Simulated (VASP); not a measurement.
Write the native input for VASP 6.6.1 that does the following.

* Task: single point
* Functional: PBE
* Potentials or basis: VASP PAW PBE potentials, release 64 (Co, Si)
* Cutoff: 520 eV
* k mesh: 8 × 8 × 8
* Occupations: gaussian, width 0.1 eV
* Spin: no spin polarisation
* Dipole correction: no
* Further INCAR settings: ALGO = Normal; EDIFF = 1e-07; NBANDS = 36

The structure of CoSi lies in POSCAR:

```
CoSi
1.0
    4.4747217135      0.0000000000      0.0000000000
    0.0000000000      4.4747217135      0.0000000000
    0.0000000000      0.0000000000      4.4747217135
Co Si
4 4
Direct
    0.1436093693      0.1436093693      0.1436093693
    0.3563906307      0.8563906307      0.6436093693
    0.6436093693      0.3563906307      0.8563906307
    0.8563906307      0.6436093693      0.3563906307
    0.8427832768      0.8427832768      0.8427832768
    0.6572167232      0.1572167232      0.3427832768
    0.3427832768      0.6572167232      0.1572167232
    0.1572167232      0.3427832768      0.6572167232
```

One way to write it, as run:

INCAR

```
PREC = Accurate
ENCUT = 520
EDIFF = 1E-7
ISMEAR = 0
SIGMA = 0.1
LREAL = False
LASPH = True
NELM = 80
ALGO = Normal
ISIF = 2
LWAVE = False
LCHARG = True
GGA = PE
LELF = True
LVHAR = True
NBANDS = 36
```

KPOINTS

```
Automatic mesh
0
Gamma
  8 8 8
```

Potentials or basis: VASP PAW PBE potentials, release 64 (Co, Si).

Command:

```console
$ cat potpaw_PBE.64/Co/POTCAR potpaw_PBE.64/Si/POTCAR > POTCAR
$ mpirun -np 1 vasp_std > vasp.out
```

It gave:

```
Pressure               : -6.1 GPa
Largest force          : 0.007 eV/Å
Band gap on the k mesh : zero (bands 26 and 27 overlap by 0.20 eV)
```

Caveat: the cell stands under tension; the run has no spin polarisation.

It took 87 s on 1 thread of Intel(R) Xeon(R) Platinum 8559C (Emerald Rapids) (shared host), peak memory 0.26 GiB.
